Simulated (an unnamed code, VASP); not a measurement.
## One calculation of CoH, two programs

INCAR

```
SYSTEM = CoH
ALGO     = Normal         ! electronic algorithm
EDIFF    = 1E-6           ! SCF threshold, eV
EDIFFG   = -0.005         ! ionic threshold
ENCUT    = 600            ! plane-wave cutoff, eV
GGA      = PS             ! functional
IBRION   = 2              ! ionic algorithm
ISIF     = 3              ! what is computed and relaxed
ISMEAR   = 0              ! smearing method
ISPIN    = 2              ! spin polarisation
LASPH    = .TRUE.         ! aspherical terms in the spheres
LCHARG   = .FALSE.        ! write CHGCAR
LMAXMIX  = 4              ! l up to which the mixer works
LORBIT   = 11             ! projections on sites
LREAL    = .FALSE.        ! projectors in reciprocal space
LWAVE    = .FALSE.        ! write WAVECAR
MAGMOM   = 1.28 0         ! initial moments
NELM     = 150            ! most SCF steps
NSW      = 100            ! ionic steps
PREC     = Accurate       ! precision mode
SIGMA    = 0.1            ! smearing width, eV
```

The input KPOINTS:

```
k-points
0
G
  20 20 20
  0 0 0
```

POSCAR

```
CoH
1.0
    0.0000000000      1.8429617100      1.8429617100
    1.8429617100      0.0000000000      1.8429617100
    1.8429617100      1.8429617100      0.0000000000
Co H
1 1
Direct
    0.0000000000      0.0000000000      0.0000000000
    0.5000000000      0.5000000000      0.5000000000
```

Input for the unnamed code:

```yaml
crystal:
  lattice:
    - [0.0, 1.84296171, 1.84296171]
    - [1.84296171, 0.0, 1.84296171]
    - [1.84296171, 1.84296171, 0.0]
  atoms:
    - { symbol: Co, position: [0.0, 0.0, 0.0], spin: 1.28 }
    - { symbol: H, position: [0.5, 0.5, 0.5] }
basis:
  ecutwfc: 420
kpoints:
  mp_grid: { grid: [20, 20, 20] }
hamiltonian:
  xc: pbesol
scf:
  occupations: { method: gaussian, width: 0.1 }
output:
  forces: true
  stress: true
  eigenvalues: true
  populations: true
magnetization:
  spin_polarized: true
relax:
  adjacent_minimum: "off"
  f_tol: 0.005
  max_steps: 80
  cell: { stress_tol: 0.05 }
```

Alike in both runs: task relaxation of cell and atoms; functional PBEsol; k mesh 20 × 20 × 20; occupations gaussian, width 0.1 eV; collinear spin.

|  | VASP | unnamed code |
| --- | --- | --- |
| version | VASP 6.6.1 | unnamed code |
| potentials or method | VASP PAW PBE potentials, release 64 (Co, H), cutoff 600 eV | scalar-relativistic, plane waves, PAW |
| valence electrons in the cell | 10 | 18 |

```tsv
	VASP	unnamed code	unnamed code less VASP
gap on the k mesh at the Fermi level, each at its own relaxed structure (eV)	none	none	-
net moment per atom (μB)	0.56	0.57	+0.005
size of the moment on the site where the two differ most (μB)	1.15	1.12	-0.032
relaxed volume (Å³/atom)	6.07	6.08	+0.011
relaxed length of the cell vector where the two differ most in proportion (Å)	2.580	2.581	+0.0015
```

VASP's potentials were made for PBE, not for PBEsol. Site moments also hang on the region over which each program counts them. A gap of «none» marks a metal or a gap that the smearing closes. VASP's potentials hold 10 valence electrons a cell and the unnamed code's 18, so a difference there can come from the potentials and not from the codes.

How long it took:

|  | unnamed code | VASP |
| --- | --- | --- |
| wall time | 46 s | not given |
| run on | 1 thread | 1 core |
| processor | Arm Neoverse V2 | Intel Xeon Platinum 8259CL (Skylake/Cascade Lake) |
| launch command | `dft run input.yaml --threads 1 --pin off --max-ram 2560MiB --backend cpu --events-out ev --progress --plain --runs-dir out` | `mpirun -np 1 vasp_std > vasp.out` |

Each run was timed once on a shared host, so it is rough. The unnamed code's time covers its whole relaxation, of 7 steps. The unnamed code was a development build. These times show the scale of the cost.
